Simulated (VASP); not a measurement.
# TiN (Fm-3m) in VASP: further runs

TiN is run at these levels: PBE; tasks: single point.

All numbers are computed with VASP 6.6.1; they aren't measurements. Logs are shortened: lines on timing, memory, paths and dates and some standing lists are left out, and cuts for length are marked.

## (1) The cell of the first run

Symmetry: Fm-3m, No. 225, cubic system. The conventional cell has a = 4.247 Å, b = 4.247 Å, c = 4.247 Å, α = 90.00°, β = 90.00°, γ = 90.00°. Within 2.8 Å of Ti (site symmetry m-3m) lie 6 N at 2.12 Å. N (site symmetry m-3m) has 6 Ti at 2.12 Å within 2.8 Å.

## (2) Single point, PBE, collinear spin (9.57 Å³/atom)

Input file INCAR:

```
ALGO = Normal ; EDIFF = 1E-7
ENCUT = 520 ; GGA = PE
ISIF = 2 ; ISMEAR = 0
ISPIN = 2 ; LASPH = True
LCHARG = False ; LMAXMIX = 4
LORBIT = 11 ; LREAL = False
LWAVE = False ; MAGMOM = 0.625 0
NBANDS = 20 ; NELM = 150
NUPDOWN = 0.625 ; PREC = Accurate
SIGMA = 0.15
```

Input file KPOINTS:

```
k-points
0
Gamma
  20 20 20
```

Input file POSCAR:

```
TiN
1.0
    0.0000000000      2.1233168467      2.1233168467
    2.1233168467      0.0000000000      2.1233168467
    2.1233168467      2.1233168467      0.0000000000
Ti N
1 1
Direct
    0.0000000000      0.0000000000      0.0000000000
    0.5000000000      0.5000000000      0.5000000000
```

Potentials or basis: VASP PAW PBE potentials, release 64 (Ti_sv, N).

Launch:

```console
$ cat potpaw_PBE.64/Ti_sv/POTCAR potpaw_PBE.64/N/POTCAR > POTCAR
$ mpirun -np 1 vasp_std > vasp.out
```

OUTCAR:

```text
EDIFF = 1E-7
   ENCUT = 520
   GGA = PE
   ISIF = 2
   ISMEAR = 0
   ISPIN = 2
   LASPH = True
   LORBIT = 11
   LREAL = False
   NELM = 150
   NUPDOWN = 0.625
   PREC = Accurate

 ion  position               nearest neighbor table
   1  0.000  0.000  0.000-   2 2.12   2 2.12   2 2.12   2 2.12   2 2.12   2 2.12
   2  0.500  0.500  0.500-   1 2.12   1 2.12   1 2.12   1 2.12   1 2.12   1 2.12

  LATTYP: Found a face centered cubic cell.
 ALAT       =     4.2466336934

  Lattice vectors:

 A1 = (   0.0000000000,   2.1233168467,   2.1233168467)
 A2 = (   2.1233168467,   0.0000000000,   2.1233168467)
 A3 = (   2.1233168467,   2.1233168467,   0.0000000000)

Analysis of symmetry for initial positions (statically):
=====================================================================
 Subroutine PRICEL returns:
 Original cell was already a primitive cell.

 Routine SETGRP: Setting up the symmetry group for a
 face centered cubic supercell.

 Subroutine GETGRP returns: Found 48 space group operations
 (whereof 48 operations were pure point group operations)
 out of a pool of 48 trial point group operations.

The static configuration has the point symmetry O_h .

Analysis of symmetry for dynamics (positions and initial velocities):
=====================================================================
 Subroutine PRICEL returns:
 Original cell was already a primitive cell.

 Routine SETGRP: Setting up the symmetry group for a
 face centered cubic supercell.

 Subroutine GETGRP returns: Found 48 space group operations
 (whereof 48 operations were pure point group operations)
 out of a pool of 48 trial point group operations.

The dynamic configuration has the point symmetry O_h .

Analysis of structural, dynamic, and magnetic symmetry:
=====================================================================
 Subroutine PRICEL returns:
 Original cell was already a primitive cell.

 Routine SETGRP: Setting up the symmetry group for a
 face centered cubic supercell.

 Subroutine GETGRP returns: Found 48 space group operations
 (whereof 48 operations were pure point group operations)
 out of a pool of 48 trial point group operations.

The overall configuration has the point symmetry O_h .

 Subroutine INISYM returns: Found 48 space group operations
 (whereof 48 operations are pure point group operations),
 and found     1 'primitive' translations

----------------------------------------------------------------------------------------

                                     Primitive cell

  volume of cell :      19.1458

  direct lattice vectors                    reciprocal lattice vectors
     0.000000000  2.123316847  2.123316847    -0.235480635  0.235480635  0.235480635
     2.123316847  0.000000000  2.123316847     0.235480635 -0.235480635  0.235480635
     2.123316847  2.123316847  0.000000000     0.235480635  0.235480635 -0.235480635

  length of vectors
     3.002823482  3.002823482  3.002823482     0.407864425  0.407864425  0.407864425

  position of ions in fractional coordinates (direct lattice)
     0.000000000  0.000000000  0.000000000
     0.500000000  0.500000000  0.500000000

  ion indices of the primitive-cell ions
   primitive index   ion index
                 1           1
                 2           2

----------------------------------------------------------------------------------------

 KPOINTS: k-points

Automatic generation of k-mesh.
 Grid dimensions read from file:
 generate k-points for:   20   20   20

 Generating k-lattice:

  Cartesian coordinates                     Fractional coordinates (reciprocal lattice)
    -0.011774032  0.011774032  0.011774032     0.050000000  0.000000000  0.000000000
     0.011774032 -0.011774032  0.011774032     0.000000000  0.050000000  0.000000000
     0.011774032  0.011774032 -0.011774032     0.000000000  0.000000000  0.050000000

  Length of vectors
     0.020393221  0.020393221  0.020393221

  Shift w.r.t. Gamma in fractional coordinates (k-lattice)
     0.000000000  0.000000000  0.000000000

 Subroutine IBZKPT returns following result:
 ===========================================

 Found    256 irreducible k-points:

 Following reciprocal coordinates:
            Coordinates               Weight
  0.000000  0.000000  0.000000      1.000000
  0.050000  0.000000  0.000000      8.000000
  0.100000  0.000000  0.000000      8.000000
  0.150000  0.000000  0.000000      8.000000
  0.200000  0.000000  0.000000      8.000000
  0.250000  0.000000  0.000000      8.000000
[... 16 lines left out ...]
 -0.400000  0.050000  0.000000     24.000000
 -0.350000  0.050000  0.000000     24.000000
 [... further k-points ...]
   k-points           NKPTS =    256   k-points in BZ     NKDIM =    256   number of bands    NBANDS=     20
   number of dos      NEDOS =    301   number of ions     NIONS =      2
   total plane-waves  NPLWV =  13824
   dimension x,y,z NGX =    24 NGY =   24 NGZ =   24
   dimension x,y,z NGXF=    48 NGYF=   48 NGZF=   48
   ions per type =               1   1
   NGX,Y,Z   is equivalent  to a cutoff of  13.29, 13.29, 13.29 a.u.
   NGXF,Y,Z  is equivalent  to a cutoff of  26.57, 26.57, 26.57 a.u.
 SYSTEM =  unknown system
   PREC   = accura    normal or accurate (medium, high low for compatibility)
   ISTART =      0    job   : 0-new  1-cont  2-samecut
   ICHARG =      2    charge: 1-file 2-atom 10-const
   ISPIN  =      2    spin polarized calculation?
   LNONCOLLINEAR =      F non collinear calculations
   LSORBIT =      F    spin-orbit coupling
   LASPH  =      T    aspherical Exc in radial PAW
   ENCUT  =  520.0 eV  38.22 Ry    6.18 a.u.   5.58  5.58  5.58*2*pi/ulx,y,z
   NELM   =    150;   NELMIN=  2; NELMDL= -5     # of ELM steps
   EDIFF  = 0.1E-06   stopping-criterion for ELM
   LREAL  =      F    real-space projection
   EDIFFG = 0.1E-05   stopping-criterion for IOM
   NSW    =      0    number of steps for IOM
   IBRION =     -1    ionic relax: 0-MD 1-quasi-New 2-CG
   NFREE  =      0    steps in history (QN), initial steepest desc. (CG)
   ISIF   =      2    stress and relaxation
   ISYM   =      2    0-nonsym 1-usesym 2-fastsym
   POTIM  = 0.5000    time-step for ionic-motion
   TEBEG  =    0.0;   TEEND  =   0.0 temperature during run
   PSTRESS=    0.0 pullay stress
   NELECT =      17.0000    total number of electrons
   NUPDOWN=       0.6250    fix difference up-down
   EMIN   =  10.00;   EMAX   =-10.00  energy-range for DOS
   EFERMI =   0.00;   METHOD = LEGACY
   ISMEAR =     0;   SIGMA  =   0.15  broadening in eV -4-tet -1-fermi 0-gaus
   EFERMI_NEDOS =   21; number of points for ismear=-14 and -15
   IALGO  =     38    algorithm
   IMIX   =      4    mixing-type and parameters
     AMIX     =   0.40;   BMIX     =  1.00
     AMIX_MAG =   1.60;   BMIX_MAG =  1.00
  volume/ion in A,a.u.               =       9.57        64.60
  Fermi-wavevector in a.u.,A,eV,Ry     =   1.573499  2.973481 33.686631  2.475898
  Thomas-Fermi vector in A             =   2.674774
   LORBIT       =     11    0 simple, 1 ext, 2 COOP (PROOUT), +10 PAW based schemes
   GGA     = PE    functional components
   LHFCALC =     F    Hartree Fock is set to
   AEXX    =    0.0000 exact exchange contribution
   IVDW    =     0    specifies the selected vdW correction
   LEPSILON=     F    determine dielectric tensor
   LRPA    =     F    only Hartree local field effects (RPA)
 spin polarized calculation
 Gauss-broadening in eV      SIGMA  =   0.15
  energy-cutoff  :      520.00
  volume of cell :       19.15
 maximum number of plane-waves:       532
   NGX = 11   NGY = 11   NGZ = 11

 number of electron      17.0000002 magnetization       0.6250000

 Free energy of the ion-electron system (eV)
  ---------------------------------------------------
  ext. energy  EPLUGINS =         0.00000000
  ---------------------------------------------------
  free energy    TOTEN  =       -19.48348876 eV

  energy without entropy =      -19.47415487  energy(sigma->0) =      -19.47882181

 E-fermi :  10.7324     XC(G=0): -12.9866

 val. band max:       11.8206715096   @ k =  -0.2500   0.3500   0.1500
 cond. band min:      10.7407934663   @ k =  -0.4000   0.4000   0.0500
 fundamental gap:     -1.0798780434
 Fermi energy:        11.8268468803

 spin component 1

 k-point     1 :       0.0000    0.0000    0.0000
  band No.  band energies     occupation
      1     -46.6310      1.00000
      2     -22.6187      1.00000
      3     -22.6187      1.00000
      4     -22.6187      1.00000
      5      -5.7351      1.00000
      6       9.3386      1.00000
[... 12 lines left out ...]
     19      38.2480      0.00000
     20      38.2480      0.00000

 k-point     2 :       0.0500    0.0000    0.0000
  band No.  band energies     occupation
      1     -46.6287      1.00000
      2     -22.6350      1.00000
      3     -22.6200      1.00000
      4     -22.6200      1.00000
      5      -5.6862      1.00000
      6       9.0134      1.00000
[... 498 lines left out ...]
 k-point    24 :      -0.3500    0.0500    0.0000
  band No.  band energies     occupation
      1     -46.5503      1.00000
      2     -23.1481      1.00000
      3     -22.6826      1.00000
      4     -22.6607      1.00000
      5      -3.7888      1.00000
      6       4.0971      1.00000
[... 12 lines left out ...]
     19      34.8101      0.00000
     20      36.6555      0.00000

 [... further k-points ...]

 spin component 2

 k-point     1 :       0.0000    0.0000    0.0000
  band No.  band energies     occupation
      1     -46.1587      1.00000
      2     -22.1437      1.00000
      3     -22.1437      1.00000
      4     -22.1437      1.00000
      5      -5.6022      1.00000
      6       9.4097      1.00000
[... 12 lines left out ...]
     19      38.4949      0.00000
     20      38.4949      0.00000

 k-point     2 :       0.0500    0.0000    0.0000
  band No.  band energies     occupation
      1     -46.1564      1.00000
      2     -22.1603      1.00000
      3     -22.1451      1.00000
      4     -22.1451      1.00000
      5      -5.5537      1.00000
      6       9.1336      1.00000
[... 498 lines left out ...]
 k-point    24 :      -0.3500    0.0500    0.0000
  band No.  band energies     occupation
      1     -46.0776      1.00000
      2     -22.6801      1.00000
      3     -22.2071      1.00000
      4     -22.1849      1.00000
      5      -3.6811      1.00000
      6       4.3370      1.00000
[... 12 lines left out ...]
     19      35.1063      0.00000
     20      36.9493      0.00000

 [... further k-points ...]
[... 5 lines left out ...]
  --------------------------------------------------------------------------------------
  -------------------------------------------------------------------------------------
  Total        0.4263126      0.4263126      0.4263126      0.0000000      0.0000000      0.0000000
  in kB       35.6750286     35.6750286     35.6750286      0.0000000      0.0000000      0.0000000
  external PRESSURE =      35.6750286 kB  Pullay stress =       0.0000000 kB

 VOLUME and BASIS-vectors are now :
 -----------------------------------------------------------------------------
  energy-cutoff  :      520.00
  volume of cell :       19.15
      direct lattice vectors                 reciprocal lattice vectors
     0.000000000  2.123316847  2.123316847    -0.235480635  0.235480635  0.235480635
     2.123316847  0.000000000  2.123316847     0.235480635 -0.235480635  0.235480635
     2.123316847  2.123316847  0.000000000     0.235480635  0.235480635 -0.235480635

 POSITION                                       TOTAL-FORCE (eV/Angst)
 -----------------------------------------------------------------------------------
      0.00000      0.00000      0.00000         0.000000      0.000000     -0.000000
      2.12332      2.12332      2.12332        -0.000000     -0.000000      0.000000
 -----------------------------------------------------------------------------------
    total drift:                                0.000000     -0.000000     -0.000000

  FREE ENERGIE OF THE ION-ELECTRON SYSTEM (eV)
  ---------------------------------------------------
  free  energy   TOTEN  =       -19.4834887568 eV

  energy  without entropy=      -19.4741548656  energy(sigma->0) =      -19.47882181

 total charge

# of ion       s       p       d       tot
------------------------------------------
    1        2.182   6.226   1.973  10.382
    2        1.247   2.508   0.000   3.755
--------------------------------------------------
tot          3.429   8.734   1.973  14.137

 magnetization (x)

# of ion       s       p       d       tot
------------------------------------------
    1        0.004   0.004   0.475   0.483
    2       -0.000   0.027   0.000   0.027
--------------------------------------------------
tot          0.004   0.030   0.475   0.510
```

Wall time 1.9 min (1 thread of Intel Xeon Platinum 8488C (Sapphire Rapids), shared host); peak memory 0.26 GiB.

What came out:

- Free energy: -19.4835 eV
- Pressure: 3.6 GPa
- Net moment: 0.62 μB per cell
- Site moments: Ti +0.48; N +0.03 μB
- Valence electrons inside the program's atomic spheres: Ti 10.38; N 3.75

Caveat: the cell stands under pressure; the total moment is fixed, so each spin has its own Fermi level and the state may be an excited one.

## (3) Single point, PBE, collinear spin (9.96 Å³/atom)

This run uses another cell than the first one, of 9.96 Å³/atom.

Input file INCAR:

```
SYSTEM = TiN
  PREC = Accurate
  ENCUT = 520
  EDIFF = 1E-7
  ISMEAR = 0
  SIGMA = 0.15
  LREAL = .False.
  LASPH = .True.
  NELM = 150
  ALGO = Normal
  ISIF = 2
  LWAVE = .False.
  LCHARG = .False.
  ISPIN = 2
  MAGMOM = 0.25 0
  LORBIT = 11
  NUPDOWN = 0.25
  LMAXMIX = 4
  GGA = PE
  NBANDS = 20
```

Input file KPOINTS:

```
Automatic mesh
0
Gamma
  20 20 20
  0 0 0
```

Input file POSCAR:

```
TiN
1.0
    0.0000000000      2.1512702067      2.1512702067
    2.1512702067      0.0000000000      2.1512702067
    2.1512702067      2.1512702067      0.0000000000
Ti N
1 1
Direct
    0.0000000000      0.0000000000      0.0000000000
    0.5000000000      0.5000000000      0.5000000000
```

Potentials or basis: VASP PAW PBE potentials, release 64 (Ti_sv, N).

Launch:

```console
$ cat potpaw_PBE.64/Ti_sv/POTCAR potpaw_PBE.64/N/POTCAR > POTCAR
$ mpirun -np 1 vasp_std > vasp.out
```

It took 2 min on 1 thread of Intel Xeon Platinum 8488C (Sapphire Rapids), shared host; peak memory 0.27 GiB.

Results (log left out):

```
Free energy                                           : -19.5976 eV
Pressure                                              : -9.0 GPa
Net moment                                            : 0.25 μB per cell
Site moments                                          : Ti +0.20; N +0.01 μB
Valence electrons inside the program's atomic spheres : Ti 10.30; N 3.73
```

Caveat: the cell stands under tension; the total moment is fixed, so each spin has its own Fermi level and the state may be an excited one.

[end of part 1 of 2]
